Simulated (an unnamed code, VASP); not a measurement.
WSeS in VASP and in the unnamed code

INCAR

```
SYSTEM = WSeS
PREC     = Accurate       ! precision mode
ENCUT    = 400            ! plane-wave cutoff, eV
EDIFF    = 1E-6           ! SCF threshold, eV
ISMEAR   = 0              ! smearing method
SIGMA    = 0.04           ! smearing width, eV
LREAL    = .FALSE.        ! projectors in reciprocal space
LASPH    = .TRUE.         ! aspherical terms in the spheres
NELM     = 120            ! most SCF steps
ALGO     = Normal         ! electronic algorithm
ISIF     = 2              ! what is computed and relaxed
LWAVE    = .FALSE.        ! write WAVECAR
LCHARG   = .TRUE.         ! write CHGCAR
LDIPOL   = .TRUE.       
IDIPOL   = 3            
DIPOL    = 0.5 0.5 0.620
GGA      = PS             ! functional
IVDW     = 12             ! dispersion correction
LELF     = .TRUE.         ! ELF
LVHAR    = .TRUE.       
LVACPOTAV= .TRUE.       
NBANDS   = 20             ! bands
GGA_COMPAT= .FALSE.      
NELMDL   = -8
```

File KPOINTS:

```
Automatic mesh
0
G
  12 12 1
  0 0 0
```

POSCAR

```
WSeS
1.0
    3.1168882310      0.0000000000      0.0000000000
   -1.5584441155      2.6993043888      0.0000000000
    0.0000000000      0.0000000000     24.5200000000
S W Se
1 1 1
Direct
    0.0000000000      0.0000000000      0.5535283833
    0.3333333333      0.6666666667      0.6171103045
    0.0000000000      0.0000000000      0.6880191848
```

Input for the unnamed code:

```yaml
crystal:
  lattice:
    - [3.116888231, 0.0, 0.0]
    - [-1.5584441155, 2.6993043888, 0.0]
    - [0.0, 0.0, 24.52]
  atoms:
    - { symbol: S, position: [0.0, 0.0, 0.5535283833] }
    - { symbol: W, position: [0.3333333333, 0.6666666667, 0.6171103045] }
    - { symbol: Se, position: [0.0, 0.0, 0.6880191848] }
basis:
  ecutwfc: 420
kpoints:
  mp_grid: { grid: [12, 12, 1] }
hamiltonian:
  xc: pbesol
  dispersion: d3bj
  pseudopotentials: { kind: paw, paw: { folder: soft_1 } }
scf:
  occupations: { method: gaussian, width: 0.04 }
  n_extra_bands: 7
  max_iter: 160
output:
  forces: true
  eigenvalues: true
  write_density: true
  write_potential: true
  elf: true
  volumetric_format: npy
efield:
  axis: 3
  dipole_correction: true
```

Alike in both runs: task single point; functional PBEsol; dispersion D3(BJ); k mesh 12 × 12 × 1; occupations gaussian, width 0.04 eV; no spin polarisation.

|  | VASP | unnamed code |
| --- | --- | --- |
| version | VASP 6.6.1 | unnamed code |
| potentials or method | VASP PAW PBE potentials, release 64 (S, W_sv, Se), cutoff 400 eV | scalar-relativistic, plane waves, PAW |
| valence electrons in the cell | 26 | 36 |

The unnamed code gave:

* gap on the k mesh at the Fermi level (eV): 1.69
* least direct gap on the mesh (eV): 2.26
* rms of the force components (eV/Å): 0.050

Which values does VASP return?

gap on the k mesh at the Fermi level (eV): 1.69; least direct gap on the mesh (eV): 2.26; rms of the force components (eV/Å): 0.055.

VASP's potentials were made for PBE, not for PBEsol, and the unnamed code warns of the same on its side. Atom by atom the forces differ by 0.029 eV/Å (rms over components). VASP's potentials hold 26 valence electrons a cell and the unnamed code's 36, so a difference there can come from the potentials and not from the codes. The unnamed code's warnings: xc potential rough in thin density.

Spin-orbit coupling is off throughout.

How long it took:

|  | VASP | unnamed code |
| --- | --- | --- |
| wall time | not given | 10 s |
| run on | 1 core | 2 threads |
| processor | Intel Xeon 6975P-C (Granite Rapids) | Intel Xeon Platinum 8488C (Sapphire Rapids) |
| launch command | `mpirun -np 1 vasp_std > vasp.out` | `dft run input.yaml --threads 2 --pin off --max-ram 5120MiB --backend cpu --events-out ev --progress --plain --runs-dir out` |

Each time is that of a single run on a host shared with other jobs, which can slow it. A run may also have computed things that aren't shown. The unnamed code was a development build. These times show the scale of the cost.
